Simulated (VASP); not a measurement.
A run of VASP 6.6.1:

Contents of INCAR:

```
  PREC = Accurate
  ENCUT = 600
  EDIFF = 1E-8
  ISMEAR = -1
  SIGMA = 0.05
  LREAL = False
  LASPH = True
  NELM = 200
  ALGO = Normal
  ISIF = 2
  LWAVE = False
  LCHARG = False
  ISPIN = 2
  MAGMOM = 2.7 -2.7 0 0
  LORBIT = 11
  LMAXMIX = 4
  LDAU = True
  LDAUTYPE = 2
  LDAUL = 2 -1
  LDAUU = 4 0
  LDAUJ = 0 0
  LDAUPRINT = 1
  GGA = PE
  IBRION = 6
  NFREE = 2
  POTIM = 0.015
  NSW = 1
  GGA_COMPAT = False
```

File KPOINTS:

```
Automatic mesh
0
Gamma
  2 2 2
```

The input POSCAR:

```
CoO
1.0
    4.2600000000      2.1300000000      2.1300000000
    2.1300000000      4.2600000000      2.1300000000
    2.1300000000      2.1300000000      4.2600000000
Co O
2 2
Direct
    0.0000000000      0.0000000000      0.0000000000
    0.5000000000      0.5000000000      0.5000000000
    0.2500000000      0.2500000000      0.2500000000
    0.7500000000      0.7500000000      0.7500000000
```

Potentials or basis: VASP PAW PBE potentials, release 64 (Co, O).

The run is started by

```sh
$ cat potpaw_PBE.64/Co/POTCAR potpaw_PBE.64/O/POTCAR > POTCAR
$ mpirun -np 1 vasp_std > vasp.out
```

Hardware: 1 thread of Intel Xeon 8481C, with other jobs on the host.

Task: Estimate the wall time of this run.

Result: Wall time 7.7 min on 1 thread of Intel Xeon 8481C, with other jobs on the host, peak memory 0.32 GiB. Counts: scf iterations 112, k points 4.
